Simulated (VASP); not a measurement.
# GaCuSe2 (I-42d) in VASP: a series of runs, part 2 of 2

VASP 6.6.1. Earlier steps stand in the parts before.

### 5 Single point, PBEsol (21.32 Å³/atom)

This run uses another cell than the first one, of 21.32 Å³/atom.

File INCAR:

```
SYSTEM = GaCuSe2
PREC     = Accurate       ! precision mode
ENCUT    = 520            ! plane-wave cutoff, eV
EDIFF    = 1E-6           ! SCF threshold, eV
ISMEAR   = -1             ! smearing method
SIGMA    = 0.05           ! smearing width, eV
LREAL    = .False.        ! projectors in reciprocal space
LASPH    = .True.         ! aspherical terms in the spheres
NELM     = 60             ! most SCF steps
ALGO     = Normal         ! electronic algorithm
ISIF     = 2              ! what is computed and relaxed
LWAVE    = .False.        ! write WAVECAR
LCHARG   = .True.         ! write CHGCAR
GGA      = PS             ! functional
LELF     = .True.         ! ELF
LVHAR    = .True.       
NBANDS   = 46             ! bands
```

File KPOINTS:

```
Automatic mesh
0
Gamma
  7 7 7
  0 0 0
```

File POSCAR:

```
GaCuSe2
1.0
   -2.7906933916      2.7906933916      5.4759988851
    2.7906933916     -2.7906933916      5.4759988851
    2.7906933916      2.7906933916     -5.4759988851
Se Ga Cu
4 2 2
Direct
    0.1256200000      0.6250000000      0.0006200000
    0.8750000000      0.8743800000      0.4993800000
    0.6243800000      0.1250000000      0.9993800000
    0.3750000000      0.3756200000      0.5006200000
    0.2500000000      0.7500000000      0.5000000000
    0.5000000000      0.5000000000      0.0000000000
    0.7500000000      0.2500000000      0.5000000000
    0.0000000000      0.0000000000      0.0000000000
```

Potentials or basis: VASP PAW PBE potentials, release 64 (Se, Ga_d, Cu).

Run with:

```
> cat potpaw_PBE.64/Se/POTCAR potpaw_PBE.64/Ga_d/POTCAR potpaw_PBE.64/Cu/POTCAR > POTCAR
> mpirun -np 1 vasp_std > vasp.out
```

OUTCAR:

```text
SYSTEM = GaCuSe2
   PREC = Accurate
   ENCUT = 520
   EDIFF = 1E-6
   ISMEAR = -1
   LREAL = .False.
   LASPH = .True.
   NELM = 60
   ISIF = 2
   GGA = PS

 ion  position               nearest neighbor table
   1  0.126  0.625  0.001-   5 2.40   6 2.40   8 2.40   7 2.40
   2  0.875  0.874  0.499-   5 2.40   6 2.40   8 2.40   7 2.40
   3  0.624  0.125  0.999-   5 2.40   6 2.40   7 2.40   8 2.40
   4  0.375  0.376  0.501-   5 2.40   6 2.40   7 2.40   8 2.40
   5  0.250  0.750  0.500-   1 2.40   2 2.40   3 2.40   4 2.40
   6  0.500  0.500  0.000-   1 2.40   2 2.40   3 2.40   4 2.40
   7  0.750  0.250  0.500-   2 2.40   3 2.40   4 2.40   1 2.40
   8  0.000  0.000  0.000-   3 2.40   2 2.40   4 2.40   1 2.40

  LATTYP: Found a body centered tetragonal cell.
 ALAT       =     5.5813867832
 C/A-ratio  =     1.9622359452

  Lattice vectors:

 A1 = (  -2.7906933916,   2.7906933916,   5.4759988851)
 A2 = (   2.7906933916,  -2.7906933916,   5.4759988851)
 A3 = (   2.7906933916,   2.7906933916,  -5.4759988851)

Analysis of symmetry for initial positions (statically):
=====================================================================
 Subroutine PRICEL returns:
 Original cell was already a primitive cell.

 Routine SETGRP: Setting up the symmetry group for a
 body centered tetragonal supercell.

 Subroutine GETGRP returns: Found  8 space group operations
 (whereof  4 operations were pure point group operations)
 out of a pool of 16 trial point group operations.

The static configuration has the point symmetry S_4 .
 The point group associated with its full space group is D_2d.

Analysis of symmetry for dynamics (positions and initial velocities):
=====================================================================
 Subroutine PRICEL returns:
 Original cell was already a primitive cell.

 Routine SETGRP: Setting up the symmetry group for a
 body centered tetragonal supercell.

[... 141 lines left out ...]
   LORBIT       =      0    0 simple, 1 ext, 2 COOP (PROOUT), +10 PAW based schemes
   GGA     = PS    functional components
   LHFCALC =     F    Hartree Fock is set to
   AEXX    =    0.0000 exact exchange contribution
   IVDW    =     0    specifies the selected vdW correction
   LEPSILON=     F    determine dielectric tensor
   LRPA    =     F    only Hartree local field effects (RPA)
 non-spin polarized calculation
  energy-cutoff  :      520.00
  volume of cell :      170.59
 maximum number of plane-waves:      4633
 NGX is ok and might be reduce to    50

 number of electron      71.9999982 magnetization

 Free energy of the ion-electron system (eV)
  ---------------------------------------------------
  ext. energy  EPLUGINS =         0.00000000
  ---------------------------------------------------
  free energy    TOTEN  =       -34.36047011 eV

  energy without entropy =      -34.36020820  energy(sigma->0) =      -34.36033916

 E-fermi :   4.2471     XC(G=0):  -9.9287

 val. band max:        4.0851350067   @ k =   0.0000   0.0000   0.0000
 cond. band min:       4.3592257388   @ k =   0.0000   0.0000   0.0000
 fundamental gap:      0.2740907322
 Fermi energy:         4.2471269189

 k-point     1 :       0.0000    0.0000    0.0000
  band No.  band energies     occupation
      1     -11.4855      2.00000
      2     -11.4855      2.00000
      3     -11.4841      2.00000
      4     -11.3086      2.00000
      5     -11.2930      2.00000
      6     -11.2930      2.00000
[... 1165 lines left out ...]
     45       9.5663      0.00000
     46       9.7181      0.00000

 [... further k-points ...]

------------------------ aborting loop because EDIFF is reached ----------------------------------------

  FORCE on cell =-STRESS in cart. coord.  units (eV):
  Direction    XX          YY          ZZ          XY          YZ          ZX
  --------------------------------------------------------------------------------------
  -------------------------------------------------------------------------------------
  Total        0.9508069      0.9508069      1.1756142      0.0000000      0.0000000      0.0000000
  in kB        8.9300795      8.9300795     11.0414935      0.0000000      0.0000000      0.0000000
  external PRESSURE =       9.6338842 kB  Pullay stress =       0.0000000 kB

 VOLUME and BASIS-vectors are now :
 -----------------------------------------------------------------------------
  energy-cutoff  :      520.00
  volume of cell :      170.59
      direct lattice vectors                 reciprocal lattice vectors
    -2.790693392  2.790693392  5.475998885     0.000000000  0.179166942  0.091307542
     2.790693392 -2.790693392  5.475998885     0.179166942  0.000000000  0.091307542
     2.790693392  2.790693392 -5.475998885     0.179166942  0.179166942  0.000000000

 POSITION                                       TOTAL-FORCE (eV/Angst)
 -----------------------------------------------------------------------------------
      1.39535     -1.39189      4.10700         0.000000     -0.452679      0.000000
      1.39189      1.39535      6.84500         0.452679      0.000000     -0.000000
      1.39535      4.18258     -1.36900         0.000000      0.452679     -0.000000
      1.39881      1.39535      1.36900        -0.452679      0.000000      0.000000
      2.79069     -0.00000      2.73800         0.000000      0.000000      0.000000
      0.00000      0.00000      5.47600         0.000000      0.000000      0.000000
     -0.00000      2.79069      2.73800         0.000000      0.000000     -0.000000
      0.00000      0.00000      0.00000         0.000000      0.000000     -0.000000
 -----------------------------------------------------------------------------------
    total drift:                               -0.000006     -0.000006     -0.000007

  FREE ENERGIE OF THE ION-ELECTRON SYSTEM (eV)
  ---------------------------------------------------
  free  energy   TOTEN  =       -34.3604701078 eV

  energy  without entropy=      -34.3602082043  energy(sigma->0) =      -34.36033916
```

OSZICAR:

```text
N       E                     dE             d eps       ncg     rms          rms(c)
DAV:   1     0.717603624859E+03    0.71760E+03   -0.31195E+04  3788   0.209E+03
DAV:   2     0.973409420755E+02   -0.62026E+03   -0.59566E+03  3708   0.565E+02
DAV:   3    -0.263578691822E+02   -0.12370E+03   -0.11992E+03  4412   0.207E+02
DAV:   4    -0.359625597048E+02   -0.96047E+01   -0.94875E+01  5120   0.567E+01
DAV:   5    -0.362552927574E+02   -0.29273E+00   -0.29204E+00  5056   0.111E+01    0.129E+01
DAV:   6    -0.365311961395E+02   -0.27590E+00   -0.36674E+01  5106   0.928E+01    0.970E+00
DAV:   7    -0.342994495568E+02    0.22317E+01   -0.86887E+00  4794   0.687E+01    0.371E+00
DAV:   8    -0.344760699199E+02   -0.17662E+00   -0.37120E+00  5768   0.236E+01    0.305E+00
DAV:   9    -0.343596080232E+02    0.11646E+00   -0.99019E-01  5226   0.166E+01    0.490E-01
DAV:  10    -0.343599576455E+02   -0.34962E-03   -0.57647E-02  5470   0.394E+00    0.200E-01
DAV:  11    -0.343605409043E+02   -0.58326E-03   -0.10246E-02  5562   0.140E+00    0.996E-02
DAV:  12    -0.343604577571E+02    0.83147E-04   -0.12362E-03  5514   0.625E-01    0.108E-02
DAV:  13    -0.343604684044E+02   -0.10647E-04   -0.10236E-04  5582   0.108E-01    0.989E-03
DAV:  14    -0.343604710837E+02   -0.26793E-05   -0.24140E-05  4802   0.786E-02    0.792E-03
DAV:  15    -0.343604701078E+02    0.97596E-06   -0.80354E-06  3728   0.595E-02
   1 F= -.34360470E+02 E0= -.34360339E+02  d E =-.261903E-03
```

Run time: 11 min. Hardware: 1 thread of Oxide Virtual Turin-like, shared host; peak memory 0.48 GiB.

What came out:

```yaml
Free_energy: -34.3605 eV
Pressure: 1.0 GPa
Largest_force: 0.453 eV/Å
Band_gap_on_the_k_mesh: 0.27 eV
```

Forces on the atoms (eV/Å):
```
Se   0.000 -0.453  0.000
Se   0.453  0.000  0.000
Se   0.000  0.453  0.000
Se  -0.453  0.000  0.000
Ga   0.000  0.000  0.000
Ga   0.000  0.000  0.000
Cu   0.000  0.000  0.000
Cu   0.000  0.000  0.000
```

Caveat: semilocal functionals underestimate gaps, and a narrow one can read as zero; the PAW data sets were made with another functional, which shifts forces and pressure a little.

### 6 Summary

```csv
cell,gap on the mesh (eV),pressure (GPa),largest force (eV/Å)
"a = 6.796 Å, angles 131.2, 131.2, 71.6°, 8 atoms",0.18,-0.5,0.41
"a = 6.657 Å, angles 131.2, 131.2, 71.6°, 8 atoms",0.47,4.4,0.54
"a = 6.704 Å, angles 131.2, 131.2, 71.6°, 8 atoms",0.37,2.6,0.50
"a = 6.750 Å, angles 131.2, 131.2, 71.6°, 8 atoms",0.27,1.0,0.45
```

Alike in all rows: task single point; level PBEsol; potentials or basis VASP PAW PBE potentials, release 64 (Se, Ga_d, Cu); no spin polarisation; k mesh 7 × 7 × 7; cutoff (eV) 520; smearing fermi-dirac 0.05 eV.

Caveats: semilocal functionals underestimate gaps, and a narrow one can read as zero; the PAW data sets were made with another functional, which shifts forces and pressure a little; the cell stands under pressure (at least some runs).

Total energies depend on the potentials used, so only differences within one code and one set of settings carry meaning.

### 7 How close it comes

Step 2. A measured gap of GaCuSe2 is 1.7 eV (“Growth and anisotropy of transport properties of CuGaSe2 single crystals”, 2018, pmc:6251020); the calculated 0.18 eV misses it by -1.52 eV. So large a miss can be the level of theory's own, or it may mean another phase, state or a wrong row. 2 values of this kind are on record in papers (1.7 to 1.72 eV); this one was drawn at random among those near their median. Spin-orbit coupling on Ga, Se is left out. The value is that of PBEsol, without temperature or zero-point motion. Semilocal functionals fall short of measured gaps as a rule.
